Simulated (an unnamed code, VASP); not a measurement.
# Two plane-wave programs on Rh

File POSCAR:

```
Rh
1.0
    2.6888480622      0.0000000000      0.0000000000
   -1.3444240311      2.3286107288      0.0000000000
    0.0000000000      0.0000000000     17.5548003274
Rh
8
Direct
    0.0000000000      0.0000000000      0.5000000000
    0.0000000000      0.0000000000      0.0000000000
    0.3333333333      0.6666666667      0.1250000000
    0.3333333333      0.6666666667      0.6250000000
    0.0000000000      0.0000000000      0.2500000000
    0.0000000000      0.0000000000      0.7500000000
    0.6666666667      0.3333333333      0.3750000000
    0.6666666667      0.3333333333      0.8750000000
```

INCAR.step1

```
PREC = Accurate
ENCUT = 520
ISMEAR = 0
SIGMA = 0.15
LREAL = F
LASPH = T
NELM = 80
NBANDS = 70
GGA = PE
ALGO = Normal
EDIFF = 1E-4
LWAVE = T
LCHARG = F
```

File INCAR.step2:

```
PREC = Accurate
ENCUT = 520
EDIFF = 1E-7
ISMEAR = 0
SIGMA = 0.15
LREAL = F
LASPH = T
NELM = 80
ALGO = Normal
ISIF = 2
LWAVE = F
LCHARG = T
METAGGA = R2SCAN
LMIXTAU = T
LELF = T
LVHAR = T
NBANDS = 70
ISTART = 1
```

KPOINTS

```
regular mesh
0
Gamma
  12 12 2
```

Input for the unnamed code:

```yaml
crystal:
  lattice:
    - [2.6888480622, 0.0, 0.0]
    - [-1.3444240311, 2.3286107288, 0.0]
    - [0.0, 0.0, 17.5548003274]
  atoms:
    - { symbol: Rh, position: [0.0, 0.0, 0.5] }
    - { symbol: Rh, position: [0.0, 0.0, 0.0] }
    - { symbol: Rh, position: [0.3333333333, 0.6666666667, 0.125] }
    - { symbol: Rh, position: [0.3333333333, 0.6666666667, 0.625] }
    - { symbol: Rh, position: [0.0, 0.0, 0.25] }
    - { symbol: Rh, position: [0.0, 0.0, 0.75] }
    - { symbol: Rh, position: [0.6666666667, 0.3333333333, 0.375] }
    - { symbol: Rh, position: [0.6666666667, 0.3333333333, 0.875] }
basis:
  ecutwfc: 500
kpoints:
  mp_grid: { grid: [12, 12, 2] }
hamiltonian:
  xc: r2scan
scf:
  occupations: { method: gaussian, width: 0.15 }
output:
  forces: true
  stress: true
  eigenvalues: true
```

Alike in both runs: task single point; functional r2SCAN; k mesh 12 × 12 × 2; occupations gaussian, width 0.15 eV; no spin polarisation.

|  | VASP | unnamed code |
| --- | --- | --- |
| version | VASP 6.6.1 | unnamed code |
| potentials or method | VASP PAW PBE potentials, release 64 (Rh_pv) | scalar-relativistic, plane waves, PAW |
| plane-wave cutoff (eV) | 520 | 500 |
| valence electrons in the cell | 120 | 136 |

|  | VASP | unnamed code | unnamed code less VASP |
| --- | --- | --- | --- |
| gap on the k mesh at the Fermi level (eV) | none | none | - |
| pressure (GPa) | 1.2 | 0.0 | -1.22 |

VASP's potentials were made for PBE, not for r2SCAN. A gap of «none» marks a metal or a gap that the smearing closes. VASP's potentials hold 120 valence electrons a cell and the unnamed code's 136, so a difference there can come from the potentials and not from the codes.

How long it took:

|  | unnamed code | VASP |
| --- | --- | --- |
| wall time | 13 s | not given |
| run on | 2 threads | 1 core |
| processor | virtual AMD Turin (Zen 5) | Intel Xeon Platinum 8488C (Sapphire Rapids) |
| launch command | `dft run input.yaml --threads 2 --pin off --max-ram 5120MiB --backend cpu --events-out ev --progress --plain --runs-dir out` | `mpirun -np 1 vasp_std > vasp.out` |

Each run was timed once on a host shared with other jobs, which can slow it. A run may also have computed things that aren't shown. The unnamed code was a development build. These times show the scale of the cost.
